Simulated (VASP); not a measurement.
# Ga2SbP3 in VASP: notebook

Runs on Ga2SbP3. Level: PBEsol. Tasks: relaxation of cell and atoms.

All numbers are computed with VASP 6.6.1; they aren't measurements. Logs are shortened: lines on timing, memory, paths and dates and some standing lists are left out, and cuts for length are marked.

## Step 1: The cell of the first run

It takes space group Cmmm (No. 65, orthorhombic). The conventional cell has a = 5.681 Å, b = 12.019 Å, c = 4.473 Å, α = 90.00°, β = 90.00°, γ = 90.00°. Ga (site symmetry m2m) has 5 P at 2.40 to 2.91 Å within 3.2 Å. Within 3.7 Å of Sb (site symmetry mmm) lie 6 P at 2.84 Å. P (site symmetry m2m) has 3 Ga at 2.40 to 2.84 Å and 2 Sb at 2.84 Å within 3.2 Å. Within 3.7 Å of P (site symmetry mmm) lie 2 Sb at 2.84 Å and 4 Ga at 2.91 Å.

## Step 2: Relaxation of cell and atoms, PBEsol

Input file INCAR:

```
SYSTEM = Ga2SbP3
PREC = Accurate ; ENCUT = 600
EDIFF = 1E-7 ; ISMEAR = -1
SIGMA = 0.03 ; LREAL = .FALSE.
LASPH = .TRUE. ; NELM = 100
ALGO = Normal ; ISIF = 3
LWAVE = .FALSE. ; LCHARG = .FALSE.
GGA = PS ; IBRION = 2
NSW = 100 ; EDIFFG = -0.01
```

Input file KPOINTS:

```
regular mesh
0
G
  4 4 6
  0 0 0
```

Input file POSCAR:

```
Ga2SbP3
1.0
    2.8404990300     -6.0095862900      0.0000000000
    2.8404990300      6.0095862900      0.0000000000
    0.0000000000      0.0000000000      4.4732826700
Ga Sb P
2 1 3
Direct
    0.6549724600      0.3450275400      0.5000000000
    0.3450275400      0.6549724600      0.5000000000
    0.0000000000      0.0000000000      0.0000000000
    0.1453886500      0.8546113500      0.5000000000
    0.8546113500      0.1453886500      0.5000000000
    0.5000000000      0.5000000000      0.0000000000
```

Potentials or basis: VASP PAW PBE potentials, release 64 (Ga_d, Sb, P).

Started as:

```console
$ cat potpaw_PBE.64/Ga_d/POTCAR potpaw_PBE.64/Sb/POTCAR potpaw_PBE.64/P/POTCAR > POTCAR
$ mpirun -np 1 vasp_std > vasp.out
```

OUTCAR:

```text
SYSTEM = Ga2SbP3
   PREC = Accurate
   ENCUT = 600
   EDIFF = 1E-7
   ISMEAR = -1
   LREAL = .FALSE.
   LASPH = .TRUE.
   NELM = 100
   ISIF = 3
   GGA = PS
   IBRION = 2
   NSW = 100
   EDIFFG = -0.01

 ion  position               nearest neighbor table
   1  0.655  0.345  0.500-   5 2.40   4 2.84   4 2.84   6 2.91   6 2.91
   2  0.345  0.655  0.500-   4 2.40   5 2.84   5 2.84   6 2.91   6 2.91
   3  0.000  0.000  0.000-   4 2.84   5 2.84   4 2.84   5 2.84   6 2.84   6 2.84
   4  0.145  0.855  0.500-   2 2.40   3 2.84   3 2.84   1 2.84   1 2.84
   5  0.855  0.145  0.500-   1 2.40   3 2.84   3 2.84   2 2.84   2 2.84
   6  0.500  0.500  0.000-   3 2.84   3 2.84   1 2.91   1 2.91   2 2.91   2 2.91

  LATTYP: Found a base centered orthorhombic cell.
 ALAT       =     5.6809980600
 B/A-ratio  =     2.1156797543
 C/A-ratio  =     0.7874114060

  Lattice vectors:

 A1 = (   2.8404990300,  -6.0095862900,   0.0000000000)
 A2 = (   2.8404990300,   6.0095862900,   0.0000000000)
 A3 = (   0.0000000000,   0.0000000000,   4.4732826700)

Analysis of symmetry for initial positions (statically):
=====================================================================
 Subroutine PRICEL returns:
 Original cell was already a primitive cell.

 Routine SETGRP: Setting up the symmetry group for a
 base centered orthorhombic supercell.

 Subroutine GETGRP returns: Found  8 space group operations
 (whereof  8 operations were pure point group operations)
 out of a pool of  8 trial point group operations.

The static configuration has the point symmetry D_2h.

Analysis of symmetry for dynamics (positions and initial velocities):
=====================================================================
 Subroutine PRICEL returns:
 Original cell was already a primitive cell.

 Routine SETGRP: Setting up the symmetry group for a
 base centered orthorhombic supercell.

 Subroutine GETGRP returns: Found  8 space group operations
 (whereof  8 operations were pure point group operations)
 out of a pool of  8 trial point group operations.

The dynamic configuration has the point symmetry D_2h.

 Subroutine INISYM returns: Found  8 space group operations
 (whereof  8 operations are pure point group operations),
 and found     1 'primitive' translations

----------------------------------------------------------------------------------------

                                     Primitive cell

  volume of cell :     152.7199

  direct lattice vectors                    reciprocal lattice vectors
     2.840499030 -6.009586290  0.000000000     0.176025408 -0.083200403  0.000000000
     2.840499030  6.009586290  0.000000000     0.176025408  0.083200403  0.000000000
     0.000000000  0.000000000  4.473282670     0.000000000  0.000000000  0.223549477

  length of vectors
     6.647071695  6.647071695  4.473282670     0.194697846  0.194697846  0.223549477

  position of ions in fractional coordinates (direct lattice)
     0.654972460  0.345027540  0.500000000
     0.345027540  0.654972460  0.500000000
     0.000000000  0.000000000  0.000000000
     0.145388650  0.854611350  0.500000000
     0.854611350  0.145388650  0.500000000
     0.500000000  0.500000000  0.000000000

  ion indices of the primitive-cell ions
   primitive index   ion index
                 1           1
                 2           2
                 3           3
                 4           4
                 5           5
                 6           6

----------------------------------------------------------------------------------------

 KPOINTS: regular mesh

Automatic generation of k-mesh.
 Grid dimensions read from file:
 generate k-points for:    4    4    6

 Generating k-lattice:

  Cartesian coordinates                     Fractional coordinates (reciprocal lattice)
     0.044006352 -0.020800101  0.000000000     0.250000000  0.000000000  0.000000000
     0.044006352  0.020800101  0.000000000     0.000000000  0.250000000  0.000000000
     0.000000000  0.000000000  0.037258246     0.000000000  0.000000000  0.166666667

  Length of vectors
     0.048674461  0.048674461  0.037258246

  Shift w.r.t. Gamma in fractional coordinates (k-lattice)
     0.000000000  0.000000000  0.000000000

 Subroutine IBZKPT returns following result:
 ===========================================

 Found     28 irreducible k-points:

 Following reciprocal coordinates:
            Coordinates               Weight
  0.000000  0.000000  0.000000      1.000000
  0.250000  0.000000  0.000000      4.000000
  0.500000  0.000000  0.000000      2.000000
  0.250000  0.250000  0.000000      2.000000
  0.500000  0.250000  0.000000      4.000000
 -0.250000  0.250000  0.000000      2.000000
[... 16 lines left out ...]
  0.250000  0.000000  0.500000      4.000000
  0.500000  0.000000  0.500000      2.000000
 [... further k-points ...]
   k-points           NKPTS =     28   k-points in BZ     NKDIM =     28   number of bands    NBANDS=     27
   number of dos      NEDOS =    301   number of ions     NIONS =      6
   total plane-waves  NPLWV = 104976
   dimension x,y,z NGX =    54 NGY =   54 NGZ =   36
   dimension x,y,z NGXF=   108 NGYF=  108 NGZF=   72
   ions per type =               2   1   3
   NGX,Y,Z   is equivalent  to a cutoff of  13.51, 13.51, 13.38 a.u.
   NGXF,Y,Z  is equivalent  to a cutoff of  27.01, 27.01, 26.76 a.u.
 SYSTEM =  Ga2SbP3
   PREC   = accura    normal or accurate (medium, high low for compatibility)
   ISTART =      0    job   : 0-new  1-cont  2-samecut
   ICHARG =      2    charge: 1-file 2-atom 10-const
   ISPIN  =      1    spin polarized calculation?
   LNONCOLLINEAR =      F non collinear calculations
   LSORBIT =      F    spin-orbit coupling
   LASPH  =      T    aspherical Exc in radial PAW
   ENCUT  =  600.0 eV  44.10 Ry    6.64 a.u.  13.28 13.28  8.93*2*pi/ulx,y,z
   NELM   =    100;   NELMIN=  2; NELMDL= -5     # of ELM steps
   EDIFF  = 0.1E-06   stopping-criterion for ELM
   LREAL  =      F    real-space projection
   EDIFFG = -.1E-01   stopping-criterion for IOM
   NSW    =    100    number of steps for IOM
   IBRION =      2    ionic relax: 0-MD 1-quasi-New 2-CG
   NFREE  =      1    steps in history (QN), initial steepest desc. (CG)
   ISIF   =      3    stress and relaxation
   ISYM   =      2    0-nonsym 1-usesym 2-fastsym
   POTIM  = 0.5000    time-step for ionic-motion
   TEBEG  =    0.0;   TEEND  =   0.0 temperature during run
   PSTRESS=    0.0 pullay stress
   NELECT =      46.0000    total number of electrons
   NUPDOWN=      -1.0000    fix difference up-down
   EMIN   =  10.00;   EMAX   =-10.00  energy-range for DOS
   EFERMI =   0.00;   METHOD = LEGACY
   ISMEAR =    -1;   SIGMA  =   0.03  broadening in eV -4-tet -1-fermi 0-gaus
   EFERMI_NEDOS =   21; number of points for ismear=-14 and -15
   IALGO  =     38    algorithm
   IMIX   =      4    mixing-type and parameters
     AMIX     =   0.40;   BMIX     =  1.00
     AMIX_MAG =   1.60;   BMIX_MAG =  1.00
  volume/ion in A,a.u.               =      25.45       171.77
  Fermi-wavevector in a.u.,A,eV,Ry     =   1.097393  2.073772 16.385112  1.204272
  Thomas-Fermi vector in A             =   2.233752
   LORBIT       =      0    0 simple, 1 ext, 2 COOP (PROOUT), +10 PAW based schemes
   GGA     = PS    functional components
   LHFCALC =     F    Hartree Fock is set to
   AEXX    =    0.0000 exact exchange contribution
   IVDW    =     0    specifies the selected vdW correction
   LEPSILON=     F    determine dielectric tensor
   LRPA    =     F    only Hartree local field effects (RPA)
 conjugate gradient relaxation of ions
 non-spin polarized calculation
  energy-cutoff  :      600.00
  volume of cell :      152.72
 maximum number of plane-waves:      5126
 NGX is ok and might be reduce to    54

--------------------------------------- Ionic step        1  -------------------------------------------

 number of electron      45.9999997 magnetization

 Free energy of the ion-electron system (eV)
  ---------------------------------------------------
  ext. energy  EPLUGINS =         0.00000000
  ---------------------------------------------------
  free energy    TOTEN  =       -26.80439404 eV

  energy without entropy =      -26.79621348  energy(sigma->0) =      -26.80030376

 E-fermi :   3.9408     XC(G=0):  -9.2941

 val. band max:        3.9224239842   @ k =   0.2500   0.0000   0.5000
 cond. band min:       3.9488952145   @ k =  -0.2500   0.2500   0.3333
 fundamental gap:      0.0264712303
 Fermi energy:         3.9407850848

 k-point     1 :       0.0000    0.0000    0.0000
  band No.  band energies     occupation
      1     -10.8036      2.00000
      2     -10.8019      2.00000
      3     -10.7544      2.00000
      4     -10.7467      2.00000
      5     -10.7443      2.00000
      6     -10.7437      2.00000
[... 709 lines left out ...]
     26       5.3405      0.00000
     27       6.7460      0.00000

 [... further k-points ...]

------------------------ aborting loop because EDIFF is reached ----------------------------------------

  FORCE on cell =-STRESS in cart. coord.  units (eV):
  Direction    XX          YY          ZZ          XY          YZ          ZX
  --------------------------------------------------------------------------------------
  -------------------------------------------------------------------------------------
  Total       -9.8113929     -7.7170833     -9.9419496      0.0000000      0.0000000      0.0000000
  in kB     -102.9308810    -80.9595738   -104.3005453      0.0000000      0.0000000      0.0000000
  external PRESSURE =     -96.0636667 kB  Pullay stress =       0.0000000 kB
[... 101 lines left out ...]
  FREE ENERGIE OF THE ION-ELECTRON SYSTEM (eV)
  ---------------------------------------------------
  free  energy   TOTEN  =       -28.0082027506 eV

  energy  without entropy=      -28.0018180153  energy(sigma->0) =      -28.00501038

[... ionic steps 4 to 12 ...]

--------------------------------------- Ionic step       13  -------------------------------------------

 number of electron      45.9999998 magnetization

------------------------ aborting loop because EDIFF is reached ----------------------------------------
[... 75 lines left out ...]
--------------------------------------- Ionic step       15  -------------------------------------------

 number of electron      45.9999999 magnetization

 Free energy of the ion-electron system (eV)
  ---------------------------------------------------
  ext. energy  EPLUGINS =         0.00000000
  ---------------------------------------------------
  free energy    TOTEN  =       -28.26459824 eV

  energy without entropy =      -28.26018534  energy(sigma->0) =      -28.26239179

 E-fermi :   6.3328     XC(G=0): -10.3246

 val. band max:        6.2735679676   @ k =   0.5000   0.0000   0.5000
 cond. band min:       6.3558396704   @ k =   0.2500   0.0000   0.5000
 fundamental gap:      0.0822717028
 Fermi energy:         6.3328024171

 k-point     1 :       0.0000    0.0000    0.0000
  band No.  band energies     occupation
      1      -8.6105      2.00000
      2      -8.6034      2.00000
      3      -8.5743      2.00000
      4      -8.5682      2.00000
      5      -8.5349      2.00000
      6      -8.5143      2.00000
[... 709 lines left out ...]
     26       7.7092      0.00000
     27       9.3668      0.00000

 [... further k-points ...]

------------------------ aborting loop because EDIFF is reached ----------------------------------------

  FORCE on cell =-STRESS in cart. coord.  units (eV):
  Direction    XX          YY          ZZ          XY          YZ          ZX
  --------------------------------------------------------------------------------------
  -------------------------------------------------------------------------------------
  Total       -0.0200935      0.0116259      0.0222352     -0.0000000      0.0000000      0.0000000
  in kB       -0.2660834      0.1539534      0.2944443     -0.0000000      0.0000000      0.0000000
  external PRESSURE =       0.0607714 kB  Pullay stress =       0.0000000 kB
[... 21 lines left out ...]
  FREE ENERGIE OF THE ION-ELECTRON SYSTEM (eV)
  ---------------------------------------------------
  free  energy   TOTEN  =       -28.2645982437 eV

  energy  without entropy=      -28.2601853380  energy(sigma->0) =      -28.26239179

 reached required accuracy - stopping structural energy minimisation
```

It took 13 min on 1 thread of Intel Xeon 6975P-C (Granite Rapids), shared host; peak memory 0.41 GiB.

Results:

```
Free energy                           : -28.2646 eV
Relaxed volume                        : 20.16 Å³/atom
Relaxed cell                          : a = 6.404 Å, b = 6.404 Å, c = 3.948 Å, α = 90.00°, β = 90.00°, γ = 131.65°
Space group after relaxing (to 0.1 Å) : Cmmm (No. 65)
Energy gained by relaxing             : 243.4 meV/atom
Ionic steps                           : 15
Pressure after relaxing               : 0.0 GPa
Largest force after relaxing          : 0.008 eV/Å
Band gap on the k mesh                : zero (bands 23 and 24 overlap by 1.74 eV)
```

Forces on the atoms (eV/Å):
```
Ga   0.000 -0.005  0.000
Ga   0.000  0.005  0.000
Sb   0.000  0.000  0.000
P    0.000 -0.008  0.000
P    0.000  0.008  0.000
P    0.000  0.000  0.000
```

Step by step:
```tsv
step	energy change (eV)	largest force (eV/Å)	pressure (GPa)	volume (Å³)
1	0.0000	0.9587	-9.61	152.72
2	-1.2019	1.2588	1.49	121.40
3	-1.2038	1.2559	0.92	122.28
4	-1.3366	0.6556	0.82	121.53
5	-1.3475	0.8348	0.95	121.23
6	-1.4162	0.4931	-0.78	123.23
7	-1.4267	0.2917	-1.71	124.42
8	-1.4529	0.0821	0.18	120.96
9	-1.4537	0.0837	-0.09	121.43
10	-1.4573	0.0669	0.08	121.10
11	-1.4576	0.0602	0.15	120.96
12	-1.4597	0.0342	-0.08	121.20
13	-1.4599	0.0221	-0.19	121.31
14	-1.4601	0.0058	0.12	120.81
15	-1.4602	0.0079	0.01	120.99
```

Final structure:
```
Ga Sb P
1.0
     2.62267   -5.84277    0.00000
     2.62267    5.84277    0.00000
     0.00000    0.00000    3.94781
Ga Sb P
2 1 3
Direct
  0.63933 0.36067 0.50000
  0.36067 0.63933 0.50000
  0.00000 0.00000 0.00000
  0.15338 0.84662 0.50000
  0.84662 0.15338 0.50000
  0.50000 0.50000 0.00000
```

Levels at points of the mesh, in eV from the Fermi level:
| k point | band 19 | band 20 | band 21 | band 22 | band 23 | band 24 | band 25 | band 26 | band 27 |
| --- | --- | --- | --- | --- | --- | --- | --- | --- | --- |
| (0.00, 0.00, 0.00) | -2.05 | -1.19 | -1.00 | -0.96 | -0.51 | -0.50 | 0.37 | 2.28 | 3.19 |
| (0.50, 0.00, 0.00) | -2.11 | -1.87 | -0.72 | -0.71 | -0.31 | -0.15 | 1.37 | 1.91 | 2.22 |
| (0.50, 0.50, 0.00) | -3.74 | -2.80 | -2.46 | -1.57 | -1.25 | 1.06 | 1.50 | 1.97 | 4.08 |
| (0.00, 0.00, 0.50) | -4.99 | -3.90 | -2.92 | -2.55 | -2.17 | 0.87 | 2.88 | 2.96 | 4.83 |
| (0.50, 0.00, 0.50) | -3.28 | -3.28 | -1.18 | -0.06 | 0.75 | 0.93 | 1.10 | 1.38 | 3.03 |
| (0.50, 0.50, 0.50) | -3.35 | -3.26 | -1.95 | -1.92 | -1.31 | -0.75 | 0.33 | 1.91 | 2.72 |

Caveat: the volume moved by over 15 % at a fixed basis, so the end points are rough; the PAW data sets were made with another functional, which shifts forces and pressure a little; spin-orbit coupling is left out, which moves the levels of the heavy elements.

(Part 1 of 2 ends here.)

The gap in the log of VASP goes by the Fermi energy; the results here count the filled bands.